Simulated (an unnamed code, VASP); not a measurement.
## Ni: VASP beside the unnamed code

```xyz
1
Lattice="-1.3985 1.3985 1.3985 1.3985 -1.3985 1.3985 1.3985 1.3985 -1.3985" Properties=species:S:1:pos:R:3 pbc="T T T"
Ni    0.0000    0.0000    0.0000
```

Alike in both runs: task relaxation of cell and atoms; functional RPBE; k mesh 16 × 16 × 16; occupations fermi-dirac, width 0.05 eV; collinear spin.

```csv
,VASP,unnamed code
version,VASP 6.6.1,unnamed code
potentials or method,"VASP PAW PBE potentials, release 64 (Ni)","plane waves (420 eV) with PAW, scalar-relativistic"
plane-wave cutoff (eV),600,420
valence electrons in the cell,10,18
```

The unnamed code gave:

- net moment per atom (μB): 0.57
- size of the moment on the site where the two differ most (μB): 0.60
- relaxed volume (Å³/atom): 11.31
- relaxed length of the cell vector where the two differ most in proportion (Å): 2.449

Problem. What did VASP give for the same quantities?

Solution. net moment per atom (μB): 0.56; size of the moment on the site where the two differ most (μB): 0.57; relaxed volume (Å³/atom): 11.32; relaxed length of the cell vector where the two differ most in proportion (Å): 2.450.

VASP's potentials were made for PBE, not for RPBE. Site moments also hang on the region over which each program counts them. VASP's potentials hold 10 valence electrons a cell and the unnamed code's 18, so a difference there can come from the potentials and not from the codes.

Run times:

- unnamed code: 8.9 s of wall time on 2 threads of an Arm Neoverse V2.

Each run was timed once on a shared host, so it is rough. The unnamed code's time covers its whole relaxation, of 5 steps. The unnamed code was a development build. These times show the scale of the cost.
